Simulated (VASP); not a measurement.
# RaSe (P-6m2) in VASP: a series of runs

Aim: see how the results for RaSe move with the level of theory and the settings. Levels: PBE, r2SCAN. Tasks: single point, relaxation of shape and atoms at fixed volume.

Everything below comes from runs of VASP 6.6.1. Logs are shortened: lines on timing, memory, paths and dates and some standing lists are left out, and cuts for length are marked.

### Step 1. The cell of the first run

It takes space group P-6m2 (No. 187, hexagonal). The conventional cell has a = 4.726 Å, b = 4.726 Å, c = 4.612 Å, α = 90.00°, β = 90.00°, γ = 120.00°. Within 4.8 Å of Ra (site symmetry -6m2) lie 6 Se at 3.57 Å and 8 Ra at 4.61 to 4.73 Å. Se (site symmetry -6m2) has 6 Ra at 3.57 Å and 8 Se at 4.61 to 4.73 Å within 4.8 Å.

### Step 2. Single point, PBE

INCAR

```
SYSTEM = RaSe
PREC = Accurate ; ENCUT = 520
EDIFF = 1E-6 ; ISMEAR = 0
SIGMA = 0.05 ; LREAL = .False.
LASPH = .True. ; NELM = 100
ALGO = Normal ; ISIF = 2
LWAVE = .False. ; LCHARG = .False.
GGA = PE ; NBANDS = 15
```

KPOINTS

```
Automatic mesh
0
Gamma
  6 6 4
  0 0 0
```

POSCAR

```
RaSe
1.0
    4.7260312699      0.0000000000      0.0000000000
   -2.3630156349      4.0928631387      0.0000000000
    0.0000000000      0.0000000000      4.6123723723
Ra Se
1 1
Direct
    0.0000000000      0.0000000000      0.0000000000
    0.6666666667      0.3333333333      0.5000000000
```

Potentials or basis: VASP PAW PBE potentials, release 64 (Ra_sv, Se).

The run is started by

```sh
$ cat potpaw_PBE.64/Ra_sv/POTCAR potpaw_PBE.64/Se/POTCAR > POTCAR
$ mpirun -np 1 vasp_std > vasp.out
```

OUTCAR:

```text
SYSTEM = RaSe
   PREC = Accurate
   ENCUT = 520
   EDIFF = 1E-6
   ISMEAR = 0
   LREAL = .False.
   LASPH = .True.
   NELM = 100
   ISIF = 2
   GGA = PE

 ion  position               nearest neighbor table
   1  0.000  0.000  0.000-
   2  0.667  0.333  0.500-

  LATTYP: Found a hexagonal cell.
 ALAT       =     4.7260312699
 C/A-ratio  =     0.9759504559

  Lattice vectors:

 A1 = (   4.7260312699,   0.0000000000,   0.0000000000)
 A2 = (  -2.3630156349,   4.0928631387,   0.0000000000)
 A3 = (   0.0000000000,   0.0000000000,   4.6123723723)

Analysis of symmetry for initial positions (statically):
=====================================================================
 Subroutine PRICEL returns:
 Original cell was already a primitive cell.

 Routine SETGRP: Setting up the symmetry group for a
 hexagonal supercell.

 Subroutine GETGRP returns: Found 12 space group operations
 (whereof 12 operations were pure point group operations)
 out of a pool of 24 trial point group operations.

The static configuration has the point symmetry D_3h.

Analysis of symmetry for dynamics (positions and initial velocities):
=====================================================================
 Subroutine PRICEL returns:
 Original cell was already a primitive cell.

 Routine SETGRP: Setting up the symmetry group for a
 hexagonal supercell.

 Subroutine GETGRP returns: Found 12 space group operations
 (whereof 12 operations were pure point group operations)
 out of a pool of 24 trial point group operations.

The dynamic configuration has the point symmetry D_3h.

 Subroutine INISYM returns: Found 12 space group operations
 (whereof 12 operations are pure point group operations),
 and found     1 'primitive' translations

----------------------------------------------------------------------------------------

                                     Primitive cell

  volume of cell :      89.2171

  direct lattice vectors                    reciprocal lattice vectors
     4.726031270  0.000000000  0.000000000     0.211594030  0.122163870  0.000000000
    -2.363015635  4.092863139  0.000000000     0.000000000  0.244327740  0.000000000
     0.000000000  0.000000000  4.612372372     0.000000000  0.000000000  0.216808167

  length of vectors
     4.726031270  4.726031270  4.612372372     0.244327740  0.244327740  0.216808167

  position of ions in fractional coordinates (direct lattice)
     0.000000000  0.000000000  0.000000000
     0.666666667  0.333333333  0.500000000

  ion indices of the primitive-cell ions
   primitive index   ion index
                 1           1
                 2           2

----------------------------------------------------------------------------------------

 KPOINTS: Automatic mesh

Automatic generation of k-mesh.
 Grid dimensions read from file:
 generate k-points for:    6    6    4

 Generating k-lattice:

  Cartesian coordinates                     Fractional coordinates (reciprocal lattice)
     0.035265672  0.020360645  0.000000000     0.166666667  0.000000000  0.000000000
     0.000000000  0.040721290  0.000000000     0.000000000  0.166666667  0.000000000
     0.000000000  0.000000000  0.054202042     0.000000000  0.000000000  0.250000000

  Length of vectors
     0.040721290  0.040721290  0.054202042

  Shift w.r.t. Gamma in fractional coordinates (k-lattice)
     0.000000000  0.000000000  0.000000000

 Subroutine IBZKPT returns following result:
 ===========================================

 Found     21 irreducible k-points:

 Following reciprocal coordinates:
            Coordinates               Weight
  0.000000  0.000000  0.000000      1.000000
  0.166667  0.000000  0.000000      6.000000
  0.333333 -0.000000  0.000000      6.000000
  0.500000  0.000000  0.000000      3.000000
  0.166667  0.166667  0.000000      6.000000
  0.333333  0.166667  0.000000     12.000000
[... 13 lines left out ...]
  0.333333  0.166667  0.500000     12.000000
  0.333333  0.333333  0.500000      2.000000
   k-points           NKPTS =     21   k-points in BZ     NKDIM =     21   number of bands    NBANDS=     15
   number of dos      NEDOS =    301   number of ions     NIONS =      2
   total plane-waves  NPLWV =  46656
   dimension x,y,z NGX =    36 NGY =   36 NGZ =   36
   dimension x,y,z NGXF=    72 NGYF=   72 NGZF=   72
   ions per type =               1   1
   NGX,Y,Z   is equivalent  to a cutoff of  12.66, 12.66, 12.98 a.u.
   NGXF,Y,Z  is equivalent  to a cutoff of  25.33, 25.33, 25.95 a.u.
 SYSTEM =  RaSe
   PREC   = accura    normal or accurate (medium, high low for compatibility)
   ISTART =      0    job   : 0-new  1-cont  2-samecut
   ICHARG =      2    charge: 1-file 2-atom 10-const
   ISPIN  =      1    spin polarized calculation?
   LNONCOLLINEAR =      F non collinear calculations
   LSORBIT =      F    spin-orbit coupling
   LASPH  =      T    aspherical Exc in radial PAW
   ENCUT  =  520.0 eV  38.22 Ry    6.18 a.u.   8.79  8.79  8.58*2*pi/ulx,y,z
   NELM   =    100;   NELMIN=  2; NELMDL= -5     # of ELM steps
   EDIFF  = 0.1E-05   stopping-criterion for ELM
   LREAL  =      F    real-space projection
   EDIFFG = 0.1E-04   stopping-criterion for IOM
   NSW    =      0    number of steps for IOM
   IBRION =     -1    ionic relax: 0-MD 1-quasi-New 2-CG
   NFREE  =      0    steps in history (QN), initial steepest desc. (CG)
   ISIF   =      2    stress and relaxation
   ISYM   =      2    0-nonsym 1-usesym 2-fastsym
   POTIM  = 0.5000    time-step for ionic-motion
   TEBEG  =    0.0;   TEEND  =   0.0 temperature during run
   PSTRESS=    0.0 pullay stress
   NELECT =      16.0000    total number of electrons
   NUPDOWN=      -1.0000    fix difference up-down
   EMIN   =  10.00;   EMAX   =-10.00  energy-range for DOS
   EFERMI =   0.00;   METHOD = LEGACY
   ISMEAR =     0;   SIGMA  =   0.05  broadening in eV -4-tet -1-fermi 0-gaus
   EFERMI_NEDOS =   21; number of points for ismear=-14 and -15
   IALGO  =     38    algorithm
   IMIX   =      4    mixing-type and parameters
     AMIX     =   0.40;   BMIX     =  1.00
     AMIX_MAG =   1.60;   BMIX_MAG =  1.00
  volume/ion in A,a.u.               =      44.61       301.03
  Fermi-wavevector in a.u.,A,eV,Ry     =   0.923206  1.744607 11.596380  0.852310
  Thomas-Fermi vector in A             =   2.048818
   LORBIT       =      0    0 simple, 1 ext, 2 COOP (PROOUT), +10 PAW based schemes
   GGA     = PE    functional components
   LHFCALC =     F    Hartree Fock is set to
   AEXX    =    0.0000 exact exchange contribution
   IVDW    =     0    specifies the selected vdW correction
   LEPSILON=     F    determine dielectric tensor
   LRPA    =     F    only Hartree local field effects (RPA)
 non-spin polarized calculation
 Gauss-broadening in eV      SIGMA  =   0.05
  energy-cutoff  :      520.00
  volume of cell :       89.22
 maximum number of plane-waves:      2435
 NGX is ok and might be reduce to    36
   NGX = 17   NGY = 17   NGZ = 17

 number of electron      16.0000001 magnetization

 Free energy of the ion-electron system (eV)
  ---------------------------------------------------
  ext. energy  EPLUGINS =         0.00000000
  ---------------------------------------------------
  free energy    TOTEN  =        -8.30035968 eV

  energy without entropy =       -8.30035968  energy(sigma->0) =       -8.30035968

 E-fermi :   1.6472     XC(G=0):  -7.9568

 val. band max:        1.4213477999   @ k =   0.0000   0.0000   0.0000
 cond. band min:       2.8672353954   @ k =   0.0000   0.0000   0.0000
 fundamental gap:      1.4458875955
 Fermi energy:         1.6471902767

 k-point     1 :       0.0000    0.0000    0.0000
  band No.  band energies     occupation
      1     -27.6271      2.00000
      2      -9.2471      2.00000
      3      -9.2471      2.00000
      4      -9.1637      2.00000
      5      -9.1510      2.00000
      6       1.2569      2.00000
      7       1.2569      2.00000
      8       1.4213      2.00000
      9       2.8672      0.00000
     10       4.2022      0.00000
     11       6.5591      0.00000
     12       6.5591      0.00000
     13       7.6868      0.00000
     14       7.6868      0.00000
     15       8.2206      0.00000

 k-point     2 :       0.1667    0.0000    0.0000
  band No.  band energies     occupation
      1     -27.6239      2.00000
      2      -9.6322      2.00000
      3      -9.2708      2.00000
      4      -9.1467      2.00000
      5      -8.7875      2.00000
      6       0.7144      2.00000
      7       1.2877      2.00000
      8       1.2959      2.00000
      9       3.5250      0.00000
     10       4.7399      0.00000
     11       5.8293      0.00000
     12       6.7386      0.00000
     13       7.4656      0.00000
     14       7.6860      0.00000
     15       8.9660      0.00000

 k-point     3 :       0.3333   -0.0000    0.0000
  band No.  band energies     occupation
      1     -27.6177      2.00000
      2      -9.9590      2.00000
      3      -9.3173      2.00000
      4      -9.1122      2.00000
      5      -8.5025      2.00000
      6       0.1048      2.00000
      7       1.0417      2.00000
      8       1.3573      2.00000
      9       4.0937      0.00000
     10       5.4028      0.00000
     11       6.1519      0.00000
     12       7.1372      0.00000
     13       7.3510      0.00000
     14       7.4064      0.00000
     15       9.2651      0.00000

 k-point     4 :       0.5000    0.0000    0.0000
  band No.  band energies     occupation
      1     -27.6145      2.00000
      2     -10.0814      2.00000
      3      -9.3401      2.00000
      4      -9.0947      2.00000
      5      -8.4004      2.00000
      6      -0.1120      2.00000
      7       0.9274      2.00000
      8       1.3799      2.00000
      9       3.9205      0.00000
     10       6.1847      0.00000
     11       6.9756      0.00000
     12       7.0049      0.00000
     13       7.1396      0.00000
     14       8.2233      0.00000
     15       8.3255      0.00000
[... 253 lines left out ...]
 k-point    19 :       0.1667    0.1667    0.5000
  band No.  band energies     occupation
      1     -27.6109      2.00000
      2      -9.8616      2.00000
      3      -9.4316      2.00000
      4      -9.2815      2.00000
      5      -8.4577      2.00000
      6       0.0326      2.00000
      7       0.7379      2.00000
      8       1.1809      2.00000
      9       4.2876      0.00000
     10       5.8521      0.00000
     11       6.5083      0.00000
     12       7.4576      0.00000
     13       7.5818      0.00000
     14       8.7443      0.00000
     15       9.3081      0.00000

 k-point    20 :       0.3333    0.1667    0.5000
  band No.  band energies     occupation
      1     -27.6064      2.00000
      2      -9.5748      2.00000
      3      -9.5363      2.00000
      4      -9.3431      2.00000
      5      -8.7833      2.00000
      6       0.3642      2.00000
      7       0.3650      2.00000
      8       1.1674      2.00000
      9       4.6209      0.00000
     10       6.1920      0.00000
     11       7.2440      0.00000
     12       8.0085      0.00000
     13       8.3035      0.00000
     14       8.7557      0.00000
     15       9.2432      0.00000

 k-point    21 :       0.3333    0.3333    0.5000
  band No.  band energies     occupation
      1     -27.6049      2.00000
      2      -9.4920      2.00000
      3      -9.4456      2.00000
      4      -9.4047      2.00000
      5      -8.9645      2.00000
      6       0.1402      2.00000
      7       0.5047      2.00000
      8       1.2918      2.00000
      9       5.1847      0.00000
     10       6.3225      0.00000
     11       6.6879      0.00000
     12       7.6877      0.00000
     13       8.3538      0.00000
     14       9.0779      0.00000
     15       9.1871      0.00000

------------------------ aborting loop because EDIFF is reached ----------------------------------------

  FORCE on cell =-STRESS in cart. coord.  units (eV):
  Direction    XX          YY          ZZ          XY          YZ          ZX
  --------------------------------------------------------------------------------------
  -------------------------------------------------------------------------------------
  Total       -0.8342494     -0.8342494     -3.3631067     -0.0000000     -0.0000000      0.0000000
  in kB      -14.9816037    -14.9816037    -60.3952878     -0.0000000     -0.0000000      0.0000000
  external PRESSURE =     -30.1194984 kB  Pullay stress =       0.0000000 kB

 VOLUME and BASIS-vectors are now :
 -----------------------------------------------------------------------------
  energy-cutoff  :      520.00
  volume of cell :       89.22
      direct lattice vectors                 reciprocal lattice vectors
     4.726031270  0.000000000  0.000000000     0.211594030  0.122163870  0.000000000
    -2.363015635  4.092863139  0.000000000     0.000000000  0.244327740  0.000000000
     0.000000000  0.000000000  4.612372372     0.000000000  0.000000000  0.216808167

 POSITION                                       TOTAL-FORCE (eV/Angst)
 -----------------------------------------------------------------------------------
      0.00000      0.00000      0.00000        -0.000000      0.000000      0.000000
      2.36302      1.36429      2.30619         0.000000      0.000000      0.000000
 -----------------------------------------------------------------------------------
    total drift:                               -0.000000      0.000000      0.000000

  FREE ENERGIE OF THE ION-ELECTRON SYSTEM (eV)
  ---------------------------------------------------
  free  energy   TOTEN  =        -8.3003596751 eV

  energy  without entropy=       -8.3003596751  energy(sigma->0) =       -8.30035968
```

It took 13 s on 1 thread of Intel Xeon 6975P-C (Granite Rapids), shared host; peak memory 0.22 GiB.

What came out:

```
Free energy            : -8.3004 eV
Pressure               : -3.0 GPa
Band gap on the k mesh : 1.45 eV
```

Levels at points of the mesh, in eV from the valence-band top:
```
           k point  band 5  band 6  band 7  band 8  band 9  band 10  band 11  band 12
(0.00, 0.00, 0.00)  -10.57   -0.16   -0.16    0.00    1.45     2.78     5.14     5.14
(0.50, 0.00, 0.00)   -9.82   -1.53   -0.49   -0.04    2.50     4.76     5.55     5.58
(0.00, 0.00, 0.50)   -9.52   -2.03   -0.10   -0.10    4.00     4.00     4.04     5.07
(0.50, 0.00, 0.50)  -10.21   -1.11   -0.79   -0.55    3.15     4.58     6.83     6.88
```

Caveat: the cell stands under tension; spin-orbit coupling is left out, which moves the levels of the heavy elements.

(Part 1 of 3 ends here.)
